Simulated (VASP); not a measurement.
Write the native input for VASP 6.6.1 that does the following.

```
Task                   : single point
Functional             : PBEsol
Potentials or basis    : VASP PAW PBE potentials, release 64 (Zn, Sn_d, P)
Cutoff                 : 400 eV
k mesh                 : 4 × 4 × 4
Occupations            : fermi-dirac, width 0.146 eV
Spin                   : no spin polarisation
Dipole correction      : no
Further INCAR settings : ALGO = Normal; EDIFF = 1e-06; NBANDS = 46
```

The structure of ZnSnP2 lies in POSCAR:

```
ZnSnP2
1.0
   -2.8300330000      2.8300330000      5.6732400000
    2.8300330000     -2.8300330000      5.6732400000
    2.8300330000      2.8300330000     -5.6732400000
Zn Sn P
2 2 4
Direct
    0.7568630649      0.2035456655      0.4795981178
    0.0466116240      0.0126533628      0.0564364444
    0.2414045522      0.7485873307      0.4565469731
    0.5042020194      0.5092199821      0.0465489272
    0.4093100724      0.3662893727      0.5267797231
    0.6823971479      0.1101038213      0.0112493388
    0.0877734348      0.6405751160      0.9564393772
    0.8800774176      0.8950809529      0.5600784514
```

These files were run (other wordings do the same):

INCAR

```
SYSTEM = ZnSnP2
PREC = Accurate
ENCUT = 400
EDIFF = 1E-6
ISMEAR = -1
SIGMA = 0.146
LREAL = .False.
LASPH = .True.
NELM = 120
ALGO = Normal
ISIF = 2
LWAVE = .False.
LCHARG = .False.
GGA = PS
NBANDS = 46
GGA_COMPAT = .False.
```

KPOINTS

```
regular mesh
0
Gamma
  4 4 4
  0 0 0
```

Potentials or basis: VASP PAW PBE potentials, release 64 (Zn, Sn_d, P).

Run with:

```bash
$ cat potpaw_PBE.64/Zn/POTCAR potpaw_PBE.64/Sn_d/POTCAR potpaw_PBE.64/P/POTCAR > POTCAR
$ mpirun -np 1 vasp_std > vasp.out
```

It gave:

The pressure is -0.6 GPa and the largest force is 2.613 eV/Å. The band gap on the k mesh is 0.23 eV.

Caveat: the atoms stand as in a frame of molecular dynamics; the PAW data sets were made with another functional, which shifts forces and pressure a little; spin-orbit coupling is left out, which moves the levels of the heavy elements.

It took 2.7 min on 1 thread of Intel(R) Xeon(R) 6975P-C (Granite Rapids) (shared host), peak memory 0.4 GiB.
